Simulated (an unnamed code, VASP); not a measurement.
## One calculation of HgSe, two programs

```xyz
2
Lattice="0.0000 3.0156 3.0156 3.0156 0.0000 3.0156 3.0156 3.0156 0.0000" Properties=species:S:1:pos:R:3 pbc="T T T"
Hg    0.0000    0.0000    0.0000
Se    4.5234    4.5234    4.5234
```

Change from the starting cell: volume scaled by 0.98.

Alike in both runs: task single point; functional PBEsol; k mesh 8 × 8 × 8; occupations fermi-dirac, width 0.01 eV; no spin polarisation.

|  | VASP | unnamed code |
| --- | --- | --- |
| version | VASP 6.6.1 | unnamed code |
| potentials or method | VASP PAW PBE potentials, release 64 (Hg, Se), cutoff 500 eV | all-electron LAPW, scalar-relativistic |

|  | VASP | unnamed code | unnamed code less VASP |
| --- | --- | --- | --- |
| pressure (GPa) | 3.3 | 3.0 | -0.35 |

VASP's potentials were made for PBE, not for PBEsol. The unnamed code ran all-electron here, and VASP with PAW potentials.

Neither program's run includes spin-orbit coupling.

Time and hardware:

|  | VASP | unnamed code |
| --- | --- | --- |
| wall time | not given | 39 s |
| run on | 1 core | 1 thread |
| processor | AMD EPYC 7R13 | Arm Neoverse V1 |
| launch command | `mpirun -np 1 vasp_std > vasp.out` | `dft run input.yaml --threads 1 --pin off --max-ram 3072MiB --backend cpu --events-out ev --progress --plain --runs-dir out` |

Each time is that of a single run on a shared host, so it is rough. A time includes anything else that the run computed. The unnamed code was a development build. These times show the scale of the cost.
